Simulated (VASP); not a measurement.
# CdF2 in VASP: further runs

Aim: see how the results for CdF2 move with the level of theory and the settings. Levels: PBE, r2SCAN. Tasks: single point.

Program: VASP 6.6.1. These are calculated values, not measurements. Logs are shortened: lines on timing, memory, paths and dates and some standing lists are left out, and cuts for length are marked.

### Step 1. The cell of the first run

The cell holds a slab with vacuum, 3 atoms: a = 3.504 Å, b = 3.504 Å, c = 28.255 Å, α = 90.00°, β = 90.00°, γ = 120.00°.

### Step 2. Single point, PBE

Contents of INCAR:

```
SYSTEM = CdF2
  PREC = Accurate
  ENCUT = 520
  EDIFF = 1E-6
  ISMEAR = 0
  SIGMA = 0.01
  LREAL = .False.
  LASPH = .True.
  NELM = 60
  ALGO = Normal
  ISIF = 2
  LWAVE = .False.
  LCHARG = .False.
  LDIPOL = .True.
  IDIPOL = 3
  DIPOL = 0.5 0.5 0.319
  GGA = PE
  NBANDS = 20
```

Contents of KPOINTS:

```
Automatic mesh
0
Gamma
  12 12 1
  0 0 0
```

Contents of POSCAR:

```
CdF2
1.0
    3.5041968563      0.0000000000      0.0000000000
   -1.7520984281      3.0347234974      0.0000000000
    0.0000000000      0.0000000000     28.2548392816
Cd F
1 2
Direct
    0.0000000000      0.0000000000      0.3185295061
    0.3333333333      0.6666666667      0.3531644686
    0.6666666667      0.3333333333      0.2838945435
```

Potentials or basis: VASP PAW PBE potentials, release 64 (Cd, F).

Command:

```
$ cat potpaw_PBE.64/Cd/POTCAR potpaw_PBE.64/F/POTCAR > POTCAR
$ mpirun -np 1 vasp_std > vasp.out
```

OUTCAR:

```text
SYSTEM = CdF2
   PREC = Accurate
   ENCUT = 520
   EDIFF = 1E-6
   ISMEAR = 0
   LREAL = .False.
   LASPH = .True.
   NELM = 60
   ISIF = 2
   GGA = PE

 ion  position               nearest neighbor table
   1  0.000  0.000  0.319-   2 2.25   2 2.25   2 2.25   3 2.25   3 2.25   3 2.25
   2  0.333  0.667  0.353-   1 2.25   1 2.25   1 2.25
   3  0.667  0.333  0.284-   1 2.25   1 2.25   1 2.25

  LATTYP: Found a hexagonal cell.
 ALAT       =     3.5041968563
 C/A-ratio  =     8.0631426944

  Lattice vectors:

 A1 = (   3.5041968563,   0.0000000000,   0.0000000000)
 A2 = (  -1.7520984281,   3.0347234974,   0.0000000000)
 A3 = (   0.0000000000,   0.0000000000,  28.2548392816)

Analysis of symmetry for initial positions (statically):
=====================================================================
 Subroutine PRICEL returns:
 Original cell was already a primitive cell.

 Routine SETGRP: Setting up the symmetry group for a
 hexagonal supercell.

 Subroutine GETGRP returns: Found 12 space group operations
 (whereof  6 operations were pure point group operations)
 out of a pool of 24 trial point group operations.

The static configuration has the point symmetry C_3v.
 The point group associated with its full space group is D_3d.

Analysis of symmetry for dynamics (positions and initial velocities):
=====================================================================
 Subroutine PRICEL returns:
 Original cell was already a primitive cell.

 Routine SETGRP: Setting up the symmetry group for a
 hexagonal supercell.

 Subroutine GETGRP returns: Found 12 space group operations
 (whereof  6 operations were pure point group operations)
 out of a pool of 24 trial point group operations.

The dynamic configuration has the point symmetry C_3v.
 The point group associated with its full space group is D_3d.

 Subroutine INISYM returns: Found 12 space group operations
 (whereof  6 operations are pure point group operations),
 and found     1 'primitive' translations

----------------------------------------------------------------------------------------

                                     Primitive cell

  volume of cell :     300.4695

  direct lattice vectors                    reciprocal lattice vectors
     3.504196856  0.000000000  0.000000000     0.285372096  0.164759656  0.000000000
    -1.752098428  3.034723497  0.000000000     0.000000000  0.329519312  0.000000000
     0.000000000  0.000000000 28.254839282     0.000000000  0.000000000  0.035392167

  length of vectors
     3.504196856  3.504196856 28.254839282     0.329519312  0.329519312  0.035392167

  position of ions in fractional coordinates (direct lattice)
     0.000000000  0.000000000  0.318529506
     0.333333333  0.666666667  0.353164469
     0.666666667  0.333333333  0.283894543

  ion indices of the primitive-cell ions
   primitive index   ion index
                 1           1
                 2           2
                 3           3

----------------------------------------------------------------------------------------

 KPOINTS: Automatic mesh

Automatic generation of k-mesh.
 Grid dimensions read from file:
 generate k-points for:   12   12    1

 Generating k-lattice:

  Cartesian coordinates                     Fractional coordinates (reciprocal lattice)
     0.023781008  0.013729971  0.000000000     0.083333333 -0.000000000  0.000000000
     0.000000000  0.027459943  0.000000000     0.000000000  0.083333333  0.000000000
     0.000000000  0.000000000  0.035392167     0.000000000  0.000000000  1.000000000

  Length of vectors
     0.027459943  0.027459943  0.035392167

  Shift w.r.t. Gamma in fractional coordinates (k-lattice)
     0.000000000  0.000000000  0.000000000

 Subroutine IBZKPT returns following result:
 ===========================================

 Found     19 irreducible k-points:

 Following reciprocal coordinates:
            Coordinates               Weight
  0.000000  0.000000  0.000000      1.000000
  0.083333 -0.000000  0.000000      6.000000
  0.166667 -0.000000  0.000000      6.000000
  0.250000 -0.000000  0.000000      6.000000
  0.333333 -0.000000  0.000000      6.000000
  0.416667 -0.000000  0.000000      6.000000
[... 11 lines left out ...]
  0.333333  0.250000  0.000000     12.000000
  0.333333  0.333333  0.000000      2.000000
   k-points           NKPTS =     19   k-points in BZ     NKDIM =     19   number of bands    NBANDS=     20
   number of dos      NEDOS =    301   number of ions     NIONS =      3
   total plane-waves  NPLWV = 164640
   dimension x,y,z NGX =    28 NGY =   28 NGZ =  210
   dimension x,y,z NGXF=    56 NGYF=   56 NGZF=  420
   ions per type =               1   2
   NGX,Y,Z   is equivalent  to a cutoff of  13.28, 13.28, 12.36 a.u.
   NGXF,Y,Z  is equivalent  to a cutoff of  26.57, 26.57, 24.71 a.u.
 SYSTEM =  CdF2
   PREC   = accura    normal or accurate (medium, high low for compatibility)
   ISTART =      0    job   : 0-new  1-cont  2-samecut
   ICHARG =      2    charge: 1-file 2-atom 10-const
   ISPIN  =      1    spin polarized calculation?
   LNONCOLLINEAR =      F non collinear calculations
   LSORBIT =      F    spin-orbit coupling
   LASPH  =      T    aspherical Exc in radial PAW
   ENCUT  =  520.0 eV  38.22 Ry    6.18 a.u.   6.52  6.52 52.54*2*pi/ulx,y,z
   NELM   =     60;   NELMIN=  2; NELMDL= -5     # of ELM steps
   EDIFF  = 0.1E-05   stopping-criterion for ELM
   LREAL  =      F    real-space projection
   EDIFFG = 0.1E-04   stopping-criterion for IOM
   NSW    =      0    number of steps for IOM
   IBRION =     -1    ionic relax: 0-MD 1-quasi-New 2-CG
   NFREE  =      0    steps in history (QN), initial steepest desc. (CG)
   ISIF   =      2    stress and relaxation
   ISYM   =      2    0-nonsym 1-usesym 2-fastsym
   POTIM  = 0.5000    time-step for ionic-motion
   TEBEG  =    0.0;   TEEND  =   0.0 temperature during run
   PSTRESS=    0.0 pullay stress
   NELECT =      26.0000    total number of electrons
   NUPDOWN=      -1.0000    fix difference up-down
   EMIN   =  10.00;   EMAX   =-10.00  energy-range for DOS
   EFERMI =   0.00;   METHOD = LEGACY
   ISMEAR =     0;   SIGMA  =   0.01  broadening in eV -4-tet -1-fermi 0-gaus
   EFERMI_NEDOS =   21; number of points for ismear=-14 and -15
   IALGO  =     38    algorithm
   IMIX   =      4    mixing-type and parameters
     AMIX     =   0.40;   BMIX     =  1.00
     AMIX_MAG =   1.60;   BMIX_MAG =  1.00
  volume/ion in A,a.u.               =     100.16       675.89
  Fermi-wavevector in a.u.,A,eV,Ry     =   0.724101  1.368352  7.133837  0.524322
  Thomas-Fermi vector in A             =   1.814485
   LORBIT       =      0    0 simple, 1 ext, 2 COOP (PROOUT), +10 PAW based schemes
   GGA     = PE    functional components
   LHFCALC =     F    Hartree Fock is set to
   AEXX    =    0.0000 exact exchange contribution
   IVDW    =     0    specifies the selected vdW correction
   LEPSILON=     F    determine dielectric tensor
   LRPA    =     F    only Hartree local field effects (RPA)
 non-spin polarized calculation
 Gauss-broadening in eV      SIGMA  =   0.01
  energy-cutoff  :      520.00
  volume of cell :      300.47
 maximum number of plane-waves:      8205
 NGX is ok and might be reduce to    28
   NGX = 13   NGY = 13   NGZ =105

 dipolmoment           0.000000      0.000000      0.000001 electrons x Angstroem

 number of electron      25.9999990 magnetization

 dipolmoment           0.000000      0.000000     -0.000005 electrons x Angstroem

 Free energy of the ion-electron system (eV)
  ---------------------------------------------------
  ext. energy  EPLUGINS =         0.00000000
  ---------------------------------------------------
  free energy    TOTEN  =       -10.64199402 eV

  energy without entropy =      -10.64199402  energy(sigma->0) =      -10.64199402

 E-fermi :  -7.6510     XC(G=0):  -1.7621

 val. band max:       -7.7075637939   @ k =   0.0000   0.0000   0.0000
 cond. band min:      -3.7978960166   @ k =   0.0000   0.0000   0.0000
 fundamental gap:      3.9096677773
 Fermi energy:        -7.6509800261

 k-point     1 :       0.0000    0.0000    0.0000
  band No.  band energies     occupation
      1     -28.1265      2.00000
      2     -27.6095      2.00000
      3     -13.2986      2.00000
      4     -13.2986      2.00000
      5     -12.8191      2.00000
      6     -12.1702      2.00000
[... 12 lines left out ...]
     19       1.7505      0.00000
     20       1.9376      0.00000

 k-point     2 :       0.0833   -0.0000    0.0000
  band No.  band energies     occupation
      1     -28.1102      2.00000
      2     -27.6172      2.00000
      3     -13.2634      2.00000
      4     -13.2544      2.00000
      5     -12.7886      2.00000
      6     -12.1972      2.00000
[... 12 lines left out ...]
     19       1.8713      0.00000
     20       2.0453      0.00000

 k-point     3 :       0.1667   -0.0000    0.0000
  band No.  band energies     occupation
      1     -28.0650      2.00000
      2     -27.6392      2.00000
      3     -13.1686      2.00000
      4     -13.1287      2.00000
      5     -12.7069      2.00000
      6     -12.2670      2.00000
[... 12 lines left out ...]
     19       2.2291      0.00000
     20       2.3670      0.00000

 k-point     4 :       0.2500   -0.0000    0.0000
  band No.  band energies     occupation
      1     -28.0003      2.00000
      2     -27.6715      2.00000
      3     -13.0486      2.00000
      4     -12.9619      2.00000
      5     -12.6000      2.00000
      6     -12.3287      2.00000
[... 314 lines left out ...]
 k-point    18 :       0.3333    0.2500    0.0000
  band No.  band energies     occupation
      1     -27.8160      2.00000
      2     -27.7752      2.00000
      3     -12.7642      2.00000
      4     -12.6756      2.00000
      5     -12.3084      2.00000
      6     -12.2335      2.00000
[... 12 lines left out ...]
     19       5.0221      0.00000
     20       5.1788      0.00000

 k-point    19 :       0.3333    0.3333    0.0000
  band No.  band energies     occupation
      1     -27.7932      2.00000
      2     -27.7932      2.00000
      3     -12.6813      2.00000
      4     -12.6813      2.00000
      5     -12.2402      2.00000
      6     -12.2402      2.00000
[... 12 lines left out ...]
     19       5.5452      0.00000
     20       5.7454      0.00000

------------------------ aborting loop because EDIFF is reached ----------------------------------------

 vacuum level on the upper side and lower side of the slab       (xc-potential included)        -0.155        -0.155

  FORCE on cell =-STRESS in cart. coord.  units (eV):
  Direction    XX          YY          ZZ          XY          YZ          ZX
  --------------------------------------------------------------------------------------
  -------------------------------------------------------------------------------------
  Total        1.5624668      1.5624668      0.6371318      0.0000000      0.0000000      0.0000000
  in kB        8.3314562      8.3314562      3.3973431      0.0000000      0.0000000      0.0000000
  external PRESSURE =       6.6867519 kB  Pullay stress =       0.0000000 kB

 VOLUME and BASIS-vectors are now :
 -----------------------------------------------------------------------------
  energy-cutoff  :      520.00
  volume of cell :      300.47
      direct lattice vectors                 reciprocal lattice vectors
     3.504196856  0.000000000  0.000000000     0.285372096  0.164759656  0.000000000
    -1.752098428  3.034723497  0.000000000     0.000000000  0.329519312  0.000000000
     0.000000000  0.000000000 28.254839282     0.000000000  0.000000000  0.035392167

 POSITION                                       TOTAL-FORCE (eV/Angst)
 -----------------------------------------------------------------------------------
      0.00000      0.00000      9.00000        -0.000000      0.000000     -0.000000
     -0.00000      2.02315      9.97861        -0.000000     -0.000000      0.371308
      1.75210      1.01157      8.02139         0.000000      0.000000     -0.371308
 -----------------------------------------------------------------------------------
    total drift:                                0.000000      0.000000     -0.000478

  FREE ENERGIE OF THE ION-ELECTRON SYSTEM (eV)
  ---------------------------------------------------
  free  energy   TOTEN  =       -10.6419940174 eV

  energy  without entropy=      -10.6419940174  energy(sigma->0) =      -10.64199402

 vacuum level on the upper side and lower side of the slab         0.794         0.794
```

It took 3.8 min on 1 thread of Oxide Virtual Turin-like, shared host; peak memory 0.42 GiB.

What came out:

```yaml
Free_energy: -10.6420 eV
Largest_force: 0.371 eV/Å
Band_gap_on_the_k_mesh: 3.91 eV, direct
```

Forces on the atoms (eV/Å):
```
Cd   0.000  0.000  0.000
F    0.000  0.000  0.371
F    0.000  0.000 -0.371
```

Levels at points of the mesh, in eV from the valence-band top:
```csv
k point,band 10,band 11,band 12,band 13,band 14,band 15,band 16,band 17
"(0.00, 0.00, 0.00)",-1.32,-0.97,0.00,0.00,3.91,7.21,8.54,8.76
"(0.50, 0.00, 0.00)",-2.10,-1.16,-0.38,-0.04,7.61,9.41,10.50,11.76
```

### Step 3. Single point, r2SCAN

POSCAR is that of step 2.

Contents of INCAR.step1:

```
ALGO = Normal
DIPOL = 0.5 0.5 0.319
EDIFF = 1E-4
ENCUT = 520
GGA = PE
IDIPOL = 3
ISMEAR = 0
LASPH = True
LCHARG = False
LDIPOL = True
LREAL = False
LWAVE = True
NBANDS = 20
NELM = 100
PREC = Accurate
SIGMA = 0.01
```

Contents of INCAR.step2:

```
ALGO = Normal
DIPOL = 0.5 0.5 0.319
EDIFF = 1E-7
ENCUT = 520
IDIPOL = 3
ISIF = 2
ISMEAR = 0
ISTART = 1
LASPH = True
LCHARG = False
LDIPOL = True
LMIXTAU = True
LREAL = False
LWAVE = False
METAGGA = R2SCAN
NBANDS = 20
NELM = 100
PREC = Accurate
SIGMA = 0.01
```

Contents of KPOINTS:

```
k-points
0
Gamma
  12 12 1
```

Potentials or basis: VASP PAW PBE potentials, release 64 (Cd, F).

Command:

```
$ cat potpaw_PBE.64/Cd/POTCAR potpaw_PBE.64/F/POTCAR > POTCAR
$ cp INCAR.step1 INCAR
$ mpirun -np 1 vasp_std > vasp.out
$ cp INCAR.step2 INCAR
$ mpirun -np 1 vasp_std > vasp.out
```

Run time: 21 min. Hardware: 1 thread of Oxide Virtual Turin-like, shared host; peak memory 0.46 GiB.

It converged, with:

| Item | Value |
| --- | --- |
| Free energy | -33.2566 eV |
| Largest force | 0.093 eV/Å |
| Band gap on the k mesh | 4.59 eV, direct |

Forces in eV/Å, atoms in the order of the input:
```
Cd   0.000  0.000  0.000
F    0.000  0.000  0.093
F    0.000  0.000 -0.093
```

Levels at points of the mesh, in eV from the valence-band top:
| k point | band 9 | band 10 | band 11 | band 12 | band 13 | band 14 | band 15 | band 16 | band 17 | band 18 |
| --- | --- | --- | --- | --- | --- | --- | --- | --- | --- | --- |
| (0.00, 0.00, 0.00) | -1.34 | -1.34 | -1.02 | 0.00 | 0.00 | 4.59 | 8.01 | 9.12 | 9.36 | 9.45 |
| (0.50, 0.00, 0.00) | -2.55 | -2.12 | -1.20 | -0.42 | -0.04 | 8.42 | 10.22 | 11.33 | 12.60 | 13.17 |

Caveat: the PAW data sets were made with another functional, which shifts forces and pressure a little.
